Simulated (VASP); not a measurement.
# InAsH2 in VASP: further runs

InAsH2 is run at these levels: PBE+D3(BJ); tasks: single point.

Program: VASP 6.6.1. These are calculated values, not measurements. Logs are shortened: lines on timing, memory, paths and dates and some standing lists are left out, and cuts for length are marked.

### 1 The cell of the first run

The cell holds a slab with vacuum, 4 atoms: a = 4.335 Å, b = 4.335 Å, c = 18.670 Å, α = 90.00°, β = 90.00°, γ = 120.00°.

### 2 Single point, PBE+D3(BJ)

Input file INCAR:

```
SYSTEM = InAsH2
PREC = Accurate
ENCUT = 400
EDIFF = 1E-6
ISMEAR = 0
SIGMA = 0.05
LREAL = .False.
LASPH = .True.
NELM = 120
ALGO = Normal
ISIF = 2
LWAVE = .False.
LCHARG = .False.
LDIPOL = .True.
IDIPOL = 3
DIPOL = 0.5 0.5 0.321
GGA = PE
IVDW = 12
NBANDS = 18
GGA_COMPAT = .False.
NELMDL = -8
```

Input file KPOINTS:

```
Automatic mesh
0
Gamma
  6 6 1
  0 0 0
```

Input file POSCAR:

```
InAsH2
1.0
    4.3353547912      0.0000000000      0.0000000000
   -2.1676773956      3.7545273836      0.0000000000
    0.0000000000      0.0000000000     18.6695326066
In As H
1 1 2
Direct
    0.3333333333      0.6666666667      0.2501151317
    0.6666666667      0.3333333333      0.2142528195
   -0.1048357105      0.0000000000      0.4108047463
    0.1048357105      0.0000000000      0.4108047463
```

Potentials or basis: VASP PAW PBE potentials, release 64 (In_d, As, H).

Launch:

```sh
cat potpaw_PBE.64/In_d/POTCAR potpaw_PBE.64/As/POTCAR potpaw_PBE.64/H/POTCAR > POTCAR
mpirun -np 1 vasp_std > vasp.out
```

OUTCAR:

```text
SYSTEM = InAsH2
   PREC = Accurate
   ENCUT = 400
   EDIFF = 1E-6
   ISMEAR = 0
   LREAL = .False.
   LASPH = .True.
   NELM = 120
   ISIF = 2
   GGA = PE
   IVDW = 12
   NELMDL = -8
 IVDW          = 12

 ion  position               nearest neighbor table
   1  0.333  0.667  0.250-   2 2.59   2 2.59   2 2.59
   2  0.667  0.333  0.214-   1 2.59   1 2.59   1 2.59
   3  0.895  0.000  0.411-
   4  0.105  0.000  0.411-

  LATTYP: Found a hexagonal cell.
 ALAT       =     4.3353547912
 C/A-ratio  =     4.3063448105

  Lattice vectors:

 A1 = (   4.3353547912,   0.0000000000,   0.0000000000)
 A2 = (  -2.1676773956,   3.7545273836,   0.0000000000)
 A3 = (   0.0000000000,   0.0000000000,  18.6695326066)

Analysis of symmetry for initial positions (statically):
=====================================================================
 Subroutine PRICEL returns:
 Original cell was already a primitive cell.

 Routine SETGRP: Setting up the symmetry group for a
 hexagonal supercell.

 Subroutine GETGRP returns: Found  2 space group operations
 (whereof  2 operations were pure point group operations)
 out of a pool of 24 trial point group operations.

The static configuration has the point symmetry C_1h.

Analysis of symmetry for dynamics (positions and initial velocities):
=====================================================================
 Subroutine PRICEL returns:
 Original cell was already a primitive cell.

 Routine SETGRP: Setting up the symmetry group for a
 hexagonal supercell.

 Subroutine GETGRP returns: Found  2 space group operations
 (whereof  2 operations were pure point group operations)
 out of a pool of 24 trial point group operations.

The dynamic configuration has the point symmetry C_1h.

 Subroutine INISYM returns: Found  2 space group operations
 (whereof  2 operations are pure point group operations),
 and found     1 'primitive' translations

----------------------------------------------------------------------------------------

                                     Primitive cell

  volume of cell :     303.8879

  direct lattice vectors                    reciprocal lattice vectors
     4.335354791  0.000000000  0.000000000     0.230661629  0.133172554  0.000000000
    -2.167677396  3.754527384  0.000000000     0.000000000  0.266345108  0.000000000
     0.000000000  0.000000000 18.669532607     0.000000000  0.000000000  0.053563205

  length of vectors
     4.335354791  4.335354791 18.669532607     0.266345108  0.266345108  0.053563205

  position of ions in fractional coordinates (direct lattice)
     0.333333333  0.666666667  0.250115132
     0.666666667  0.333333333  0.214252819
     0.895164290  0.000000000  0.410804746
     0.104835710  0.000000000  0.410804746

  ion indices of the primitive-cell ions
   primitive index   ion index
                 1           1
                 2           2
                 3           3
                 4           4

----------------------------------------------------------------------------------------

 KPOINTS: Automatic mesh

Automatic generation of k-mesh.
 Grid dimensions read from file:
 generate k-points for:    6    6    1

 Generating k-lattice:

  Cartesian coordinates                     Fractional coordinates (reciprocal lattice)
     0.038443605  0.022195426  0.000000000     0.166666667  0.000000000  0.000000000
     0.000000000  0.044390851  0.000000000     0.000000000  0.166666667  0.000000000
     0.000000000  0.000000000  0.053563205     0.000000000  0.000000000  1.000000000

  Length of vectors
     0.044390851  0.044390851  0.053563205

  Shift w.r.t. Gamma in fractional coordinates (k-lattice)
     0.000000000  0.000000000  0.000000000

 Subroutine IBZKPT returns following result:
 ===========================================

 Found     13 irreducible k-points:

 Following reciprocal coordinates:
            Coordinates               Weight
  0.000000  0.000000  0.000000      1.000000
  0.166667  0.000000  0.000000      4.000000
  0.000000  0.166667  0.000000      2.000000
  0.333333  0.000000  0.000000      4.000000
  0.000000  0.333333  0.000000      2.000000
  0.500000  0.000000  0.000000      2.000000
  0.000000  0.500000  0.000000      1.000000
  0.166667  0.166667  0.000000      4.000000
 -0.333333  0.166667  0.000000      2.000000
  0.333333  0.166667  0.000000      4.000000
 -0.166667  0.500000  0.000000      4.000000
  0.500000  0.333333  0.000000      4.000000
  0.333333  0.333333  0.000000      2.000000
   k-points           NKPTS =     13   k-points in BZ     NKDIM =     13   number of bands    NBANDS=     18
   number of dos      NEDOS =    301   number of ions     NIONS =      4
   total plane-waves  NPLWV =  98784
   dimension x,y,z NGX =    28 NGY =   28 NGZ =  126
   dimension x,y,z NGXF=    56 NGYF=   56 NGZF=  252
   ions per type =               1   1   2
   NGX,Y,Z   is equivalent  to a cutoff of  10.74, 10.74, 11.22 a.u.
   NGXF,Y,Z  is equivalent  to a cutoff of  21.47, 21.47, 22.44 a.u.
 SYSTEM =  InAsH2
   PREC   = accura    normal or accurate (medium, high low for compatibility)
   ISTART =      0    job   : 0-new  1-cont  2-samecut
   ICHARG =      2    charge: 1-file 2-atom 10-const
   ISPIN  =      1    spin polarized calculation?
   LNONCOLLINEAR =      F non collinear calculations
   LSORBIT =      F    spin-orbit coupling
   LASPH  =      T    aspherical Exc in radial PAW
   ENCUT  =  400.0 eV  29.40 Ry    5.42 a.u.   7.07  7.07 30.45*2*pi/ulx,y,z
   NELM   =    120;   NELMIN=  2; NELMDL= -8     # of ELM steps
   EDIFF  = 0.1E-05   stopping-criterion for ELM
   LREAL  =      F    real-space projection
   EDIFFG = 0.1E-04   stopping-criterion for IOM
   NSW    =      0    number of steps for IOM
   IBRION =     -1    ionic relax: 0-MD 1-quasi-New 2-CG
   NFREE  =      0    steps in history (QN), initial steepest desc. (CG)
   ISIF   =      2    stress and relaxation
   ISYM   =      2    0-nonsym 1-usesym 2-fastsym
   POTIM  = 0.5000    time-step for ionic-motion
   TEBEG  =    0.0;   TEEND  =   0.0 temperature during run
   PSTRESS=    0.0 pullay stress
   NELECT =      20.0000    total number of electrons
   NUPDOWN=      -1.0000    fix difference up-down
   EMIN   =  10.00;   EMAX   =-10.00  energy-range for DOS
   EFERMI =   0.00;   METHOD = LEGACY
   ISMEAR =     0;   SIGMA  =   0.05  broadening in eV -4-tet -1-fermi 0-gaus
   EFERMI_NEDOS =   21; number of points for ismear=-14 and -15
   IALGO  =     38    algorithm
   IMIX   =      4    mixing-type and parameters
     AMIX     =   0.40;   BMIX     =  1.00
     AMIX_MAG =   1.60;   BMIX_MAG =  1.00
  volume/ion in A,a.u.               =      75.97       512.68
  Fermi-wavevector in a.u.,A,eV,Ry     =   0.660968  1.249048  5.944094  0.436879
  Thomas-Fermi vector in A             =   1.733581
   LORBIT       =      0    0 simple, 1 ext, 2 COOP (PROOUT), +10 PAW based schemes
   GGA     = PE    functional components
   LHFCALC =     F    Hartree Fock is set to
   AEXX    =    0.0000 exact exchange contribution
   IVDW    =    12    specifies the selected vdW correction
   LEPSILON=     F    determine dielectric tensor
   LRPA    =     F    only Hartree local field effects (RPA)
 non-spin polarized calculation
 Gauss-broadening in eV      SIGMA  =   0.05
  energy-cutoff  :      400.00
  volume of cell :      303.89
 maximum number of plane-waves:      5540
   NGX = 15   NGY = 15   NGZ = 61

 dipolmoment           0.000000      0.000000      0.000043 electrons x Angstroem

 number of electron      19.9999993 magnetization

 dipolmoment           0.000000      0.000000     -0.080131 electrons x Angstroem

 Free energy of the ion-electron system (eV)
  ---------------------------------------------------
  ext. energy  EPLUGINS =         0.00000000
  ---------------------------------------------------
  free energy    TOTEN  =       -13.35988610 eV

  energy without entropy =      -13.35988610  energy(sigma->0) =      -13.35988610

 E-fermi :  -2.9429     XC(G=0):  -2.8096

 val. band max:       -3.1682103333   @ k =   0.0000   0.0000   0.0000
 cond. band min:      -2.3199273599   @ k =   0.0000   0.0000   0.0000
 fundamental gap:      0.8482829734
 Fermi energy:        -2.9429084822

 k-point     1 :       0.0000    0.0000    0.0000
  band No.  band energies     occupation
      1     -17.2558      2.00000
      2     -17.1408      2.00000
      3     -17.1407      2.00000
      4     -17.0550      2.00000
      5     -17.0550      2.00000
      6     -13.5703      2.00000
[... 10 lines left out ...]
     17       2.4203      0.00000
     18       3.2239      0.00000

 k-point     2 :       0.1667    0.0000    0.0000
  band No.  band energies     occupation
      1     -17.2514      2.00000
      2     -17.1501      2.00000
      3     -17.1362      2.00000
      4     -17.0592      2.00000
      5     -17.0462      2.00000
      6     -13.3614      2.00000
[... 10 lines left out ...]
     17       2.5882      0.00000
     18       3.0449      0.00000

 k-point     3 :       0.0000    0.1667    0.0000
  band No.  band energies     occupation
      1     -17.2513      2.00000
      2     -17.1503      2.00000
      3     -17.1361      2.00000
      4     -17.0592      2.00000
      5     -17.0462      2.00000
      6     -13.3613      2.00000
[... 10 lines left out ...]
     17       2.5721      0.00000
     18       3.1804      0.00000

 k-point     4 :       0.3333    0.0000    0.0000
  band No.  band energies     occupation
      1     -17.2545      2.00000
      2     -17.1577      2.00000
      3     -17.1305      2.00000
      4     -17.0670      2.00000
      5     -17.0249      2.00000
      6     -12.8416      2.00000
[... 10 lines left out ...]
     17       3.6528      0.00000
     18       3.9274      0.00000

 k-point     5 :       0.0000    0.3333    0.0000
  band No.  band energies     occupation
      1     -17.2543      2.00000
      2     -17.1580      2.00000
      3     -17.1305      2.00000
      4     -17.0669      2.00000
      5     -17.0249      2.00000
      6     -12.8414      2.00000
[... 10 lines left out ...]
     17       3.5902      0.00000
     18       4.0489      0.00000

 k-point     6 :       0.5000    0.0000    0.0000
  band No.  band energies     occupation
      1     -17.2619      2.00000
      2     -17.1561      2.00000
      3     -17.1290      2.00000
      4     -17.0704      2.00000
      5     -17.0127      2.00000
      6     -12.4922      2.00000
[... 10 lines left out ...]
     17       3.8925      0.00000
     18       4.2921      0.00000

 k-point     7 :       0.0000    0.5000    0.0000
  band No.  band energies     occupation
      1     -17.2616      2.00000
      2     -17.1565      2.00000
      3     -17.1289      2.00000
      4     -17.0703      2.00000
      5     -17.0128      2.00000
      6     -12.4918      2.00000
[... 10 lines left out ...]
     17       3.8447      0.00000
     18       4.3184      0.00000

 k-point     8 :       0.1667    0.1667    0.0000
  band No.  band energies     occupation
      1     -17.2494      2.00000
      2     -17.1586      2.00000
      3     -17.1324      2.00000
      4     -17.0640      2.00000
      5     -17.0326      2.00000
      6     -12.9902      2.00000
[... 10 lines left out ...]
     17       3.1317      0.00000
     18       3.6945      0.00000

 k-point     9 :      -0.3333    0.1667    0.0000
  band No.  band energies     occupation
      1     -17.2495      2.00000
      2     -17.1586      2.00000
      3     -17.1323      2.00000
      4     -17.0640      2.00000
      5     -17.0326      2.00000
      6     -12.9903      2.00000
[... 10 lines left out ...]
     17       3.4851      0.00000
     18       3.7097      0.00000

 k-point    10 :       0.3333    0.1667    0.0000
  band No.  band energies     occupation
      1     -17.2536      2.00000
      2     -17.1585      2.00000
      3     -17.1319      2.00000
      4     -17.0676      2.00000
      5     -17.0193      2.00000
      6     -12.5038      2.00000
[... 10 lines left out ...]
     17       3.8683      0.00000
     18       4.1134      0.00000

 k-point    11 :      -0.1667    0.5000    0.0000
  band No.  band energies     occupation
      1     -17.2535      2.00000
      2     -17.1587      2.00000
      3     -17.1319      2.00000
      4     -17.0675      2.00000
      5     -17.0193      2.00000
      6     -12.5036      2.00000
[... 10 lines left out ...]
     17       3.7068      0.00000
     18       4.0927      0.00000

 k-point    12 :       0.5000    0.3333    0.0000
  band No.  band energies     occupation
      1     -17.2536      2.00000
      2     -17.1585      2.00000
      3     -17.1319      2.00000
      4     -17.0676      2.00000
      5     -17.0193      2.00000
      6     -12.5039      2.00000
[... 10 lines left out ...]
     17       3.8434      0.00000
     18       4.1238      0.00000

 k-point    13 :       0.3333    0.3333    0.0000
  band No.  band energies     occupation
      1     -17.2489      2.00000
      2     -17.1590      2.00000
      3     -17.1344      2.00000
      4     -17.0657      2.00000
      5     -17.0215      2.00000
      6     -12.3086      2.00000
[... 10 lines left out ...]
     17       4.1689      0.00000
     18       4.6249      0.00000

------------------------ aborting loop because EDIFF is reached ----------------------------------------

 vacuum level on the upper side and lower side of the slab       (xc-potential included)        -0.507         0.366

 Edisp (eV)   -0.35177

 E8    (eV) :    -0.1558

  FORCE on cell =-STRESS in cart. coord.  units (eV):
  Direction    XX          YY          ZZ          XY          YZ          ZX
  --------------------------------------------------------------------------------------
  -------------------------------------------------------------------------------------
  Total      -3.05448    -0.16879    -0.20268     0.00000     0.05361     0.00000
  in kB     -16.10403    -0.88990    -1.06859     0.00000     0.28267     0.00000
  external pressure =       -6.02 kB  Pullay stress =        0.00 kB

 VOLUME and BASIS-vectors are now :
 -----------------------------------------------------------------------------
  energy-cutoff  :      400.00
  volume of cell :      303.89
      direct lattice vectors                 reciprocal lattice vectors
     4.335354791  0.000000000  0.000000000     0.230661629  0.133172554  0.000000000
    -2.167677396  3.754527384  0.000000000     0.000000000  0.266345108  0.000000000
     0.000000000  0.000000000 18.669532607     0.000000000  0.000000000  0.053563205

 POSITION                                       TOTAL-FORCE (eV/Angst)
 -----------------------------------------------------------------------------------
     -0.00000      2.50302      4.66953        -0.000000     -0.004510      0.027284
      2.16768      1.25151      4.00000        -0.000000     -0.010949     -0.001353
      3.88085      0.00000      7.66953         3.171191      0.007729     -0.012965
      0.45450      0.00000      7.66953        -3.171191      0.007729     -0.012965
 -----------------------------------------------------------------------------------
    total drift:                               -0.000000     -0.000008      0.000052

  FREE ENERGIE OF THE ION-ELECTRON SYSTEM (eV)
  ---------------------------------------------------
  free  energy   TOTEN  =       -13.7116610792 eV

  energy  without entropy=      -13.7116610792  energy(sigma->0) =      -13.71166108

 vacuum level on the upper side and lower side of the slab         1.343         2.219
```

Run time: 86 s. Hardware: 1 thread of Intel Xeon (Emerald Rapids), shared host; peak memory 0.34 GiB.

What came out:

```
Free energy                : -13.7117 eV
Largest force              : 3.171 eV/Å
Band gap on the k mesh     : 0.85 eV
Dispersion energy per atom : -0.088 eV
```

Forces in eV/Å, atoms in the order of the input:
```
In   0.000 -0.005  0.027
As   0.000 -0.011 -0.001
H    3.171  0.008 -0.013
H   -3.171  0.008 -0.013
```

Caveat: spin-orbit coupling is left out, which moves the levels of the heavy elements.

### 3 Single point, PBE+D3(BJ)

Input file INCAR:

```
PREC = Accurate
ENCUT = 400
EDIFF = 1E-6
ISMEAR = 0
SIGMA = 0.05
LREAL = False
LASPH = True
NELM = 120
ALGO = Normal
ISIF = 2
LWAVE = False
LCHARG = False
LDIPOL = True
IDIPOL = 3
DIPOL = 0.5 0.5 0.270
GGA = PE
IVDW = 12
NBANDS = 18
GGA_COMPAT = False
NELMDL = -8
```

Input file KPOINTS:

```
regular mesh
0
Gamma
  6 6 1
```

POSCAR: that of step 2 with these lines changed.

```diff
@@ -10,3 +10,3 @@
     0.6666666667      0.3333333333      0.2142528195
-   -0.1048357105      0.0000000000      0.4108047463
-    0.1048357105      0.0000000000      0.4108047463
+   -0.1672296813      0.0000000000      0.3084990250
+    0.1672296813      0.0000000000      0.3084990250
```

Potentials or basis: VASP PAW PBE potentials, release 64 (In_d, As, H).

Launch:

```sh
cat potpaw_PBE.64/In_d/POTCAR potpaw_PBE.64/As/POTCAR potpaw_PBE.64/H/POTCAR > POTCAR
mpirun -np 1 vasp_std > vasp.out
```

It took 2.6 min on 1 thread of Intel Xeon 8481C, shared host; peak memory 0.34 GiB.

The run converged. Its results:

```yaml
Free_energy: -11.6616 eV
Largest_force: 2.259 eV/Å
Band_gap_on_the_k_mesh: 0.46 eV (least direct gap 0.79 eV)
Dispersion_energy_per_atom: -0.108 eV
```

Forces in eV/Å, atoms in the order of the input:
```
In   0.000  0.050  0.060
As   0.000 -0.285 -0.391
H    2.250  0.118  0.165
H   -2.250  0.118  0.165
```

Levels at points of the mesh, in eV from the valence-band top:
```
           k point  band 8  band 9  band 10  band 11  band 12  band 13
(0.00, 0.00, 0.00)   -0.62   -0.57     0.00     0.79     1.13     3.95
(0.50, 0.00, 0.00)   -3.38   -2.17    -1.26     0.82     3.25     4.61
(0.00, 0.50, 0.00)   -2.95   -2.37    -0.81     1.23     2.62     3.88
```

Caveat: spin-orbit coupling is left out, which moves the levels of the heavy elements.

### 4 Single point, PBE+D3(BJ)

Input file INCAR:

```
SYSTEM = InAsH2
PREC     = Accurate       ! precision mode
ENCUT    = 400            ! plane-wave cutoff, eV
EDIFF    = 1E-6           ! SCF threshold, eV
ISMEAR   = 0              ! smearing method
SIGMA    = 0.05           ! smearing width, eV
LREAL    = .False.        ! projectors in reciprocal space
LASPH    = .True.         ! aspherical terms in the spheres
NELM     = 120            ! most SCF steps
ALGO     = Normal         ! electronic algorithm
ISIF     = 2              ! what is computed and relaxed
LWAVE    = .False.        ! write WAVECAR
LCHARG   = .False.        ! write CHGCAR
LDIPOL   = .True.       
IDIPOL   = 3            
DIPOL    = 0.5 0.5 0.270
GGA      = PE             ! functional
IVDW     = 12             ! dispersion correction
NBANDS   = 18             ! bands
GGA_COMPAT= .False.      
NELMDL   = -8
```

Input file KPOINTS:

```
regular mesh
0
Gamma
  6 6 1
  0 0 0
```

POSCAR: that of step 3 with these lines changed.

```diff
@@ -10,3 +10,3 @@
     0.6666666667      0.3333333333      0.2142528195
-   -0.1672296813      0.0000000000      0.3084990250
-    0.1672296813      0.0000000000      0.3084990250
+   -0.1332070910      0.0000000000      0.3084990250
+    0.1332070910      0.0000000000      0.3084990250
```

Launch:

```sh
cat potpaw_PBE.64/In_d/POTCAR potpaw_PBE.64/As/POTCAR potpaw_PBE.64/H/POTCAR > POTCAR
mpirun -np 1 vasp_std > vasp.out
```

It took 1.7 min on 1 thread of Intel Xeon 8481C, shared host; peak memory 0.33 GiB.

It converged, with:

```
Free energy                : -12.4934 eV
Largest force              : 3.318 eV/Å
Band gap on the k mesh     : 0.93 eV
Dispersion energy per atom : -0.112 eV
```

Forces on the atoms (eV/Å):
```
In   0.000 -0.067 -0.237
As   0.000 -0.196 -0.368
H    3.302  0.132  0.303
H   -3.302  0.132  0.303
```

Levels at points of the mesh, in eV from the valence-band top:
```csv
k point,band 8,band 9,band 10,band 11,band 12,band 13
"(0.00, 0.00, 0.00)",-0.24,-0.16,0.00,0.93,2.36,3.78
"(0.50, 0.00, 0.00)",-3.66,-1.65,-0.85,1.28,3.68,5.15
"(0.00, 0.50, 0.00)",-3.31,-1.80,-0.51,1.51,3.81,4.00
```

Caveat: spin-orbit coupling is left out, which moves the levels of the heavy elements.

(Part 1 of 2 ends here.)
